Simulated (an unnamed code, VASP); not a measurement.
Two plane-wave programs on SiNi2

```
CELL_PARAMETERS angstrom
4.99000 0.00000 0.00000
0.00000 3.72000 0.00000
0.00000 0.00000 7.03000
ATOMIC_POSITIONS crystal
Ni 0.32500 0.75000 0.93700
Ni 0.67500 0.25000 0.06300
Ni 0.17500 0.25000 0.43700
Ni 0.82500 0.75000 0.56300
Ni 0.45800 0.75000 0.29700
Ni 0.54200 0.25000 0.70300
Ni 0.04200 0.25000 0.79700
Ni 0.95800 0.75000 0.20300
Si 0.78600 0.75000 0.88600
Si 0.21400 0.25000 0.11400
Si 0.71400 0.25000 0.38600
Si 0.28600 0.75000 0.61400
```

Alike in both runs: task relaxation of cell and atoms; functional PBEsol; dispersion D4; k mesh 6 × 7 × 4; occupations fermi-dirac, width 0.05 eV; collinear spin.

|  | VASP | unnamed code |
| --- | --- | --- |
| version | VASP 6.6.1 | unnamed code |
| potentials or method | VASP PAW PBE potentials, release 64 (Ni, Si) | unnamed-code PAW |
| plane-wave cutoff (eV) | 600 | 420 |
| valence electrons in the cell | 96 | 160 |

```tsv
	VASP	unnamed code	unnamed code less VASP
gap on the k mesh at the Fermi level, each at its own relaxed structure (eV)	none	none	-
net moment per atom (μB)	0.00	0.00	0.000
relaxed volume (Å³/atom)	10.43	10.42	-0.011
relaxed length of the cell vector where the two differ most in proportion (Å)	3.689	3.686	-0.0029
```

VASP's potentials were made for PBE, not for PBEsol. A gap of «none» marks a metal or a gap that the smearing closes. VASP's potentials hold 96 valence electrons a cell and the unnamed code's 160, so a difference there can come from the potentials and not from the codes.

Noted on the unnamed code's run: the plane-wave basis is chosen anew once the cell has moved, so the energies of steps on either side of that aren't comparable.

How long it took:

- unnamed code: 252 s of wall time on 4 threads of an Arm Neoverse V1, started by `dft run input.yaml --threads 4 --pin off --max-ram 11264MiB --backend cpu --events-out ev --progress --plain --runs-dir out`.

Each time is that of a single run on a shared host, so it is rough. The unnamed code's time covers its whole relaxation, of 7 steps. The unnamed code was a development build. These times show the scale of the cost.
